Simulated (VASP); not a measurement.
Here is a VASP 6.6.1 calculation.

INCAR

```
PREC     = Accurate       # precision mode
ENCUT    = 600            # plane-wave cutoff, eV
EDIFF    = 1E-7           # SCF threshold, eV
ISMEAR   = 0              # smearing method
SIGMA    = 0.1            # smearing width, eV
LREAL    = False          # projectors in reciprocal space
LASPH    = True           # aspherical terms in the spheres
NELM     = 80             # most SCF steps
ALGO     = Fast           # electronic algorithm
ISIF     = 3              # what is computed and relaxed
LWAVE    = False          # write WAVECAR
LCHARG   = False          # write CHGCAR
GGA      = PE             # functional
IBRION   = 2              # ionic algorithm
NSW      = 100            # ionic steps
EDIFFG   = -0.015         # ionic threshold
```

Contents of KPOINTS:

```
regular mesh
0
Gamma
  6 6 6
```

The input POSCAR:

```
Be
1.0
    0.0058383547      0.0704451564      3.6064413513
    4.4824798604     -0.1166778040      0.0074275061
   -2.3422858727      4.2122277889      0.0738992180
Be
8
Direct
    0.2330827583      0.1772795649      0.3340498387
    0.2263769493      0.1884942424      0.8564155613
    0.2212500822      0.6821890344      0.3555528419
    0.2516874058      0.6302709548      0.7905767670
    0.7780392001      0.3475657351      0.1935953732
    0.7426426676      0.3572986630      0.6847700345
    0.7800419523      0.8226748447      0.1504280610
    0.7668789843      0.7942269609      0.6346115225
```

Potentials or basis: VASP PAW PBE potentials, release 64 (Be).

Run with:

```bash
$ cat potpaw_PBE.64/Be/POTCAR > POTCAR
$ mpirun -np 1 vasp_std > vasp.out
```

(1) Predict the relaxed cell.

(2) Predict the band gap on the k mesh.

(3) What does it give for the space group after relaxing (to 0.1 Å)?

(4) Estimate the relaxed volume.

Answers

(1) a = 3.565 Å, b = 4.529 Å, c = 4.528 Å, α = 120.00°, β = 90.00°, γ = 90.00°.

(2) zero (bands 8 and 9 overlap by 1.90 eV).

(3) P6_3/mmc (No. 194).

(4) 7.91 Å³/atom.

Timing: the PBE cell relaxation behind this (8 atoms in its input) took 15 min on one MPI rank of Intel Xeon Platinum 8375C (Ice Lake). The host was shared with other jobs.
